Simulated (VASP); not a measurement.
# Hf7SiO15 (a cell with a defect) in VASP: notebook

Runs on Hf7SiO15 (a cell with a defect). Level: PBE. Tasks: single point.

All numbers are computed with VASP 6.6.1; they aren't measurements. Logs are shortened: lines on timing, memory, paths and dates and some standing lists are left out, and cuts for length are marked.

### Step 1. The cell of the first run

The cell holds a defect, 23 atoms: a = 7.192 Å, b = 7.352 Å, c = 7.330 Å, α = 58.66°, β = 60.82°, γ = 60.52°.

### Step 2. Single point, PBE

File INCAR:

```
ALGO     = Normal         # electronic algorithm
EDIFF    = 1E-6           # SCF threshold, eV
ENCUT    = 520            # plane-wave cutoff, eV
GGA      = PE             # functional
GGA_COMPAT= F            
ISIF     = 2              # what is computed and relaxed
ISMEAR   = -1             # smearing method
LASPH    = T              # aspherical terms in the spheres
LCHARG   = F              # write CHGCAR
LREAL    = F              # projectors in reciprocal space
LWAVE    = F              # write WAVECAR
NBANDS   = 99             # bands
NELECT   = 162.0        
NELM     = 120            # most SCF steps
PREC     = Accurate       # precision mode
SIGMA    = 0.01           # smearing width, eV
```

File KPOINTS:

```
k-points
0
Gamma
  1 1 1
```

File POSCAR:

```
Hf7SiO15
1.0
    0.0000000000      5.0697034800      5.1017273300
    5.2943205200      0.0000000000      5.1017273300
    5.2943205200      5.0697034800      0.0000000000
Hf Si O
7 1 15
Direct
    0.2096633969      0.0178242607      0.0182306021
    0.2333484508      0.5023717783      0.9948231818
    0.7232884014      1.0040698892      0.4932880758
    0.2287701219      0.0093441326      0.4936885020
    0.7223328023      0.5037685934     -0.0040659423
    0.2424668798      0.5029288958      0.4670367458
    0.7383428308      1.0214436923      0.9564809461
    0.6758982665      0.4863439735      0.6168183639
    0.0276244284      0.3617188022      0.0371805452
    0.6002710301      0.7749784778      0.4752340801
    0.4002372421      0.4924347306      0.6586536814
    0.8722994200      1.0370791825      0.1419652249
    0.1920875298      0.3378543556      0.3334589860
    0.6971946994      0.8304484880      0.8511550277
    0.3345471821      0.6721342158      0.1159620063
    0.8186745361      0.2131432502      0.6096663972
    0.0786092092      0.8600579696      0.4387504372
    0.5820927741      0.3795746539      0.9125972072
    0.4019066094      0.0419675638      0.1406197950
    0.9013352555      0.4972022473      0.6581531901
    0.3404521189      0.0932819591      0.6785313424
    0.0767358029      0.8294241506      0.8502314287
    0.5922700247      0.3334435022      0.3344119831
```

Potentials or basis: VASP PAW PBE potentials, release 64 (Hf_pv, Si, O).

Run with:

```console
$ cat potpaw_PBE.64/Hf_pv/POTCAR potpaw_PBE.64/Si/POTCAR potpaw_PBE.64/O/POTCAR > POTCAR
$ mpirun -np 1 vasp_gam > vasp.out
```

OUTCAR:

```text
EDIFF = 1E-6
   ENCUT = 520
   GGA = PE
   ISIF = 2
   ISMEAR = -1
   LASPH = T
   LREAL = F
   NELECT = 162.0
   NELM = 120
   PREC = Accurate

 ion  position               nearest neighbor table
   1  0.210  0.018  0.018-  21 2.05  15 2.07  19 2.09  12 2.09   9 2.25  17 2.50  14 2.92   6 3.48
                             4 3.52   3 3.53   2 3.56   5 3.56   7 3.62   7 3.62   6 3.74   5 3.77
   2  0.233  0.502  0.995-  22 2.01   9 2.02  13 2.06  18 2.08  11 2.18  15 2.36  19 2.74   8 3.03
                             6 3.50   5 3.53   1 3.56   4 3.57   4 3.63   7 3.63   5 3.67   7 3.72
   3  0.723  0.004  0.493-  23 2.00  17 2.14  12 2.18  14 2.20  21 2.31  10 2.33  16 2.56   7 3.52
                             1 3.53   4 3.54   5 3.59   6 3.59   5 3.61   4 3.66   6 3.75   7 3.82
   4  0.229  0.009  0.494-  13 2.00  17 2.14  19 2.19  22 2.19  21 2.30  10 2.34  16 2.49   7 3.51
                             1 3.52   3 3.54   2 3.57   6 3.58   2 3.63   3 3.66   6 3.78   1 3.81
   5  0.722  0.504  0.996-  14 2.01   9 2.02  23 2.06  18 2.08  20 2.18  15 2.33  12 2.78   8 3.03
                             6 3.50   2 3.53   1 3.56   3 3.59   3 3.61   7 3.65   2 3.67   7 3.72
   6  0.242  0.503  0.467-  15 2.10  13 2.14  23 2.15  11 2.15  20 2.16  17 2.23  21 2.47   1 3.48
                             5 3.50   2 3.50   4 3.58   3 3.59   1 3.74   3 3.75   4 3.78   2 3.84
   7  0.738  0.021  0.956-  12 2.08  19 2.09  14 2.10  16 2.10  22 2.11  18 2.20   8 2.97   4 3.51
                             3 3.52   1 3.62   1 3.62   2 3.63   5 3.65   2 3.72   5 3.72   3 3.82
   8  0.676  0.486  0.617-  10 1.73  18 1.76  16 1.77  20 1.83  11 1.83   7 2.97   5 3.03   2 3.03

   9  0.028  0.362  0.037-   5 2.02   2 2.02   1 2.25
  10  0.600  0.775  0.475-   8 1.73   3 2.33   4 2.34
  11  0.400  0.492  0.659-   8 1.83   6 2.15   2 2.18
  12  0.872  0.037  0.142-   7 2.08   1 2.09   3 2.18   5 2.78
  13  0.192  0.338  0.333-   4 2.00   2 2.06   6 2.14
  14  0.697  0.830  0.851-   5 2.01   7 2.10   3 2.20   1 2.92
  15  0.335  0.672  0.116-   1 2.07   6 2.10   5 2.33   2 2.36
  16  0.819  0.213  0.610-   8 1.77   7 2.10   4 2.49   3 2.56
  17  0.079  0.860  0.439-   4 2.14   3 2.14   6 2.23   1 2.50
  18  0.582  0.380  0.913-   8 1.76   5 2.08   2 2.08   7 2.20
  19  0.402  0.042  0.141-   1 2.09   7 2.09   4 2.19   2 2.74
  20  0.901  0.497  0.658-   8 1.83   6 2.16   5 2.18
  21  0.340  0.093  0.679-   1 2.05   4 2.30   3 2.31   6 2.47
  22  0.077  0.829  0.850-   2 2.01   7 2.11   4 2.19
  23  0.592  0.333  0.334-   3 2.00   5 2.06   6 2.15

  LATTYP: Found a face centered orthorhombic cell.
 ALAT       =    10.1394069600
 B/A-ratio  =     1.0063167107
 C/A-ratio  =     1.0443057549

  Lattice vectors:

 A1 = (  -5.2943205200,   0.0000000000,  -5.1017273300)
 A2 = (  -5.2943205200,   5.0697034800,   0.0000000000)
 A3 = (   0.0000000000,   5.0697034800,  -5.1017273300)

Analysis of symmetry for initial positions (statically):
=====================================================================
 Subroutine PRICEL returns:
 Original cell was already a primitive cell.

 Routine SETGRP: Setting up the symmetry group for a
 face centered orthorhombic supercell.

 Subroutine GETGRP returns: Found  1 space group operations
 (whereof  1 operations were pure point group operations)
 out of a pool of  8 trial point group operations.

The static configuration has the point symmetry C_1 .

Analysis of symmetry for dynamics (positions and initial velocities):
=====================================================================
 Subroutine PRICEL returns:
 Original cell was already a primitive cell.

 Routine SETGRP: Setting up the symmetry group for a
 face centered orthorhombic supercell.

 Subroutine GETGRP returns: Found  1 space group operations
 (whereof  1 operations were pure point group operations)
 out of a pool of  8 trial point group operations.

The dynamic configuration has the point symmetry C_1 .

 Subroutine INISYM returns: Found  1 space group operations
 (whereof  1 operations are pure point group operations),
 and found     1 'primitive' translations

----------------------------------------------------------------------------------------

                                     Primitive cell

  volume of cell :     273.8672

  direct lattice vectors                    reciprocal lattice vectors
     0.000000000  5.069703480  5.101727330    -0.094440825  0.098625097  0.098006022
     5.294320520  0.000000000  5.101727330     0.094440825 -0.098625097  0.098006022
     5.294320520  5.069703480  0.000000000     0.094440825  0.098625097 -0.098006022

  length of vectors
     7.192323347  7.352377270  7.330192572     0.168080813  0.168080813  0.168080813

  position of ions in fractional coordinates (direct lattice)
     0.209663397  0.017824261  0.018230602
     0.233348451  0.502371778  0.994823182
     0.723288401  0.004069889  0.493288076
     0.228770122  0.009344133  0.493688502
     0.722332802  0.503768593  0.995934058
     0.242466880  0.502928896  0.467036746
[... 15 lines left out ...]
     0.076735803  0.829424151  0.850231429
     0.592270025  0.333443502  0.334411983

  ion indices of the primitive-cell ions
   primitive index   ion index
                 1           1
                 2           2
                 3           3
                 4           4
                 5           5
                 6           6
[... 15 lines left out ...]
                22          22
                23          23

----------------------------------------------------------------------------------------

 KPOINTS: k-points

Automatic generation of k-mesh.
 Grid dimensions read from file:
 generate k-points for:    1    1    1

 Generating k-lattice:

  Cartesian coordinates                     Fractional coordinates (reciprocal lattice)
    -0.094440825  0.098625097  0.098006022     1.000000000 -0.000000000  0.000000000
     0.094440825 -0.098625097  0.098006022    -0.000000000  1.000000000  0.000000000
     0.094440825  0.098625097 -0.098006022     0.000000000  0.000000000  1.000000000

  Length of vectors
     0.168080813  0.168080813  0.168080813

  Shift w.r.t. Gamma in fractional coordinates (k-lattice)
     0.000000000  0.000000000  0.000000000

 Subroutine IBZKPT returns following result:
 ===========================================

 Found      1 irreducible k-points:

 Following reciprocal coordinates:
            Coordinates               Weight
  0.000000  0.000000  0.000000      1.000000
   k-points           NKPTS =      1   k-points in BZ     NKDIM =      1   number of bands    NBANDS=     99
   number of dos      NEDOS =    301   number of ions     NIONS =     23
   total plane-waves  NPLWV = 169344
   dimension x,y,z NGX =    54 NGY =   56 NGZ =   56
   dimension x,y,z NGXF=   108 NGYF=  112 NGZF=  112
   ions per type =               7   1  15
   NGX,Y,Z   is equivalent  to a cutoff of  12.48, 12.66, 12.70 a.u.
   NGXF,Y,Z  is equivalent  to a cutoff of  24.96, 25.32, 25.40 a.u.
 SYSTEM =  unknown system
   PREC   = accura    normal or accurate (medium, high low for compatibility)
   ISTART =      0    job   : 0-new  1-cont  2-samecut
   ICHARG =      2    charge: 1-file 2-atom 10-const
   ISPIN  =      1    spin polarized calculation?
   LNONCOLLINEAR =      F non collinear calculations
   LSORBIT =      F    spin-orbit coupling
   LASPH  =      T    aspherical Exc in radial PAW
   ENCUT  =  520.0 eV  38.22 Ry    6.18 a.u.  13.37 13.67 13.63*2*pi/ulx,y,z
   NELM   =    120;   NELMIN=  2; NELMDL= -5     # of ELM steps
   EDIFF  = 0.1E-05   stopping-criterion for ELM
   LREAL  =      F    real-space projection
[... 7 lines left out ...]
   TEBEG  =    0.0;   TEEND  =   0.0 temperature during run
   PSTRESS=    0.0 pullay stress
   NELECT =     162.0000    total number of electrons
   NUPDOWN=      -1.0000    fix difference up-down
   EMIN   =  10.00;   EMAX   =-10.00  energy-range for DOS
   EFERMI =   0.00;   METHOD = LEGACY
   ISMEAR =    -1;   SIGMA  =   0.01  broadening in eV -4-tet -1-fermi 0-gaus
   EFERMI_NEDOS =   21; number of points for ismear=-14 and -15
   IALGO  =     38    algorithm
   IMIX   =      4    mixing-type and parameters
     AMIX     =   0.40;   BMIX     =  1.00
     AMIX_MAG =   1.60;   BMIX_MAG =  1.00
  volume/ion in A,a.u.               =      11.91        80.35
  Fermi-wavevector in a.u.,A,eV,Ry     =   1.374252  2.596960 25.695549  1.888570
  Thomas-Fermi vector in A             =   2.499696
   LORBIT       =      0    0 simple, 1 ext, 2 COOP (PROOUT), +10 PAW based schemes
   GGA     = PE    functional components
   LHFCALC =     F    Hartree Fock is set to
   AEXX    =    0.0000 exact exchange contribution
   IVDW    =     0    specifies the selected vdW correction
   LEPSILON=     F    determine dielectric tensor
   LRPA    =     F    only Hartree local field effects (RPA)
 non-spin polarized calculation
  energy-cutoff  :      520.00
  volume of cell :      273.87
 maximum number of plane-waves:      3694
 NGX is ok and might be reduce to    54
   NGX = 27   NGY = 27   NGZ = 27

 number of electron     161.9999998 magnetization

 Free energy of the ion-electron system (eV)
  ---------------------------------------------------
  ext. energy  EPLUGINS =         0.00000000
  ---------------------------------------------------
  free energy    TOTEN  =      -234.76455006 eV

  energy without entropy =     -234.76455006  energy(sigma->0) =     -234.76455006

 E-fermi :   3.2233     XC(G=0): -11.0590

 val. band max:        2.9511561597   @ k =   0.0000   0.0000   0.0000
 cond. band min:       6.7037936510   @ k =   0.0000   0.0000   0.0000
 fundamental gap:      3.7526374912
 Fermi energy:         3.2233087234

 k-point     1 :       0.0000    0.0000    0.0000
  band No.  band energies     occupation
      1     -26.6988      2.00000
      2     -26.6460      2.00000
      3     -26.6297      2.00000
      4     -26.6225      2.00000
      5     -26.5869      2.00000
      6     -26.5754      2.00000
[... 85 lines left out ...]
     92       8.6450      0.00000
     93       8.8695      0.00000
 [bands above 93 left out]

------------------------ aborting loop because EDIFF is reached ----------------------------------------

  FORCE on cell =-STRESS in cart. coord.  units (eV):
  Direction    XX          YY          ZZ          XY          YZ          ZX
  --------------------------------------------------------------------------------------
  -------------------------------------------------------------------------------------
  Total      -28.0177333    -20.8653548    -22.5308588      2.6384974      0.0267310     -2.0655044
  in kB     -163.9092835   -122.0664539   -131.8099820     15.4357318      0.1563818    -12.0836094
  external PRESSURE =    -139.2619065 kB  Pullay stress =       0.0000000 kB

 VOLUME and BASIS-vectors are now :
 -----------------------------------------------------------------------------
  energy-cutoff  :      520.00
  volume of cell :      273.87
      direct lattice vectors                 reciprocal lattice vectors
     0.000000000  5.069703480  5.101727330    -0.094440825  0.098625097  0.098006022
     5.294320520  0.000000000  5.101727330     0.094440825 -0.098625097  0.098006022
     5.294320520  5.069703480  0.000000000     0.094440825  0.098625097 -0.098006022

 POSITION                                       TOTAL-FORCE (eV/Angst)
 -----------------------------------------------------------------------------------
      0.19089      1.15535      1.16058         0.033526      0.067267     -0.064284
      7.92663      6.22647      3.75344        -0.037945      0.069010     -0.007696
      2.63317      6.16768      3.71078        -0.149961     -0.094419     -0.048192
      2.66322      3.66265      1.21479        -0.103064      0.008486      0.071439
      7.93991      8.71110      6.25523        -0.030707      0.008586     -0.074793
      5.13531      3.59697      3.80281        -0.167877      0.011599     -0.007635
[... 15 lines left out ...]
      8.89264      4.69945      4.62298        -0.063458     -0.017645     -0.007597
      3.53584      4.69800      4.72274        -0.110627      0.025946     -0.060315
 -----------------------------------------------------------------------------------
    total drift:                               -0.000508     -0.000004      0.000220

  FREE ENERGIE OF THE ION-ELECTRON SYSTEM (eV)
  ---------------------------------------------------
  free  energy   TOTEN  =      -234.7645500633 eV

  energy  without entropy=     -234.7645500633  energy(sigma->0) =     -234.76455006
```

Wall time 47 s (1 thread of Intel Xeon 6975P-C (Granite Rapids), shared host); peak memory 0.41 GiB.

Results:

| Property | Result |
| --- | --- |
| Free energy | -234.7646 eV |
| Largest force | 0.603 eV/Å |

Forces on the atoms (eV/Å):
```
Hf   0.034  0.067 -0.064
Hf  -0.038  0.069 -0.008
Hf  -0.150 -0.094 -0.048
Hf  -0.103  0.008  0.071
Hf  -0.031  0.009 -0.075
Hf  -0.168  0.012 -0.008
Hf  -0.153 -0.268  0.263
Si   0.097  0.023 -0.011
O   -0.043 -0.030  0.038
O    0.602  0.024  0.003
O    0.053 -0.102 -0.073
O   -0.114 -0.038 -0.029
O   -0.097  0.049 -0.010
O   -0.064  0.005  0.014
O    0.052  0.043 -0.025
O    0.043  0.108 -0.084
O    0.001 -0.029  0.018
O    0.149  0.045 -0.041
O   -0.108  0.030  0.029
O    0.058  0.083  0.107
O    0.155 -0.020  0.002
O   -0.063 -0.018 -0.008
O   -0.111  0.026 -0.060
```

Caveat: the k points lie up to 1.06 Å⁻¹ apart; the cell carries a net charge on a neutralising background, which shifts energy and pressure; the cell is charged against a uniform background, so pressure and absolute levels hang on convention; spin-orbit coupling is left out, which moves the levels of the heavy elements.

(Continued in part 2 of 2.)
